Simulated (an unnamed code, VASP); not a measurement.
CsCl in VASP and in the unnamed code

```
CELL_PARAMETERS angstrom
0.00000 3.42860 3.42860
3.39649 -0.02053 3.44914
3.34103 3.39368 0.03492
ATOMIC_POSITIONS crystal
Cs 0.03022 0.00000 0.00000
Cl 0.46978 0.50000 0.50000
```

Alike in both runs: task single point; functional PBE; k mesh 6 × 6 × 6; occupations gaussian, width 0.02 eV; no spin polarisation.

|  | VASP | unnamed code |
| --- | --- | --- |
| version | VASP 6.6.1 | unnamed code |
| potentials or method | VASP PAW PBE potentials, release 64 (Cs_sv, Cl) | scalar-relativistic, plane waves, PAW |
| plane-wave cutoff (eV) | 500 | 420 |
| valence electrons in the cell | 16 | 16 |

```tsv
	VASP	unnamed code	unnamed code less VASP
gap on the k mesh at the Fermi level (eV)	5.08	5.09	+0.006
least direct gap on the mesh (eV)	5.22	5.24	+0.015
pressure (GPa)	2.4	2.4	-0.02
traceless stress, the component that is largest in VASP (GPa)	-0.25	-0.24	+0.005
rms of the force components (eV/Å)	0.231	0.227	-0.0043
```

Atom by atom the forces differ by 0.004 eV/Å (rms over components).

Neither program's run includes spin-orbit coupling.

How long it took:

|  | VASP | unnamed code |
| --- | --- | --- |
| wall time | not given | 17 s |
| run on | 1 core | 1 thread |
| processor | Intel Xeon 8259CL | not recorded |
| launch command | `mpirun -np 1 vasp_std > vasp.out` | `dft run input.yaml --threads 1 --pin off --max-ram 1331MiB --backend cpu --events-out ev --progress --plain --runs-dir out` |

Each time is that of a single run on a host shared with other jobs, which can slow it. A time includes anything else that the run computed. The unnamed code was a development build. These times show the scale of the cost.
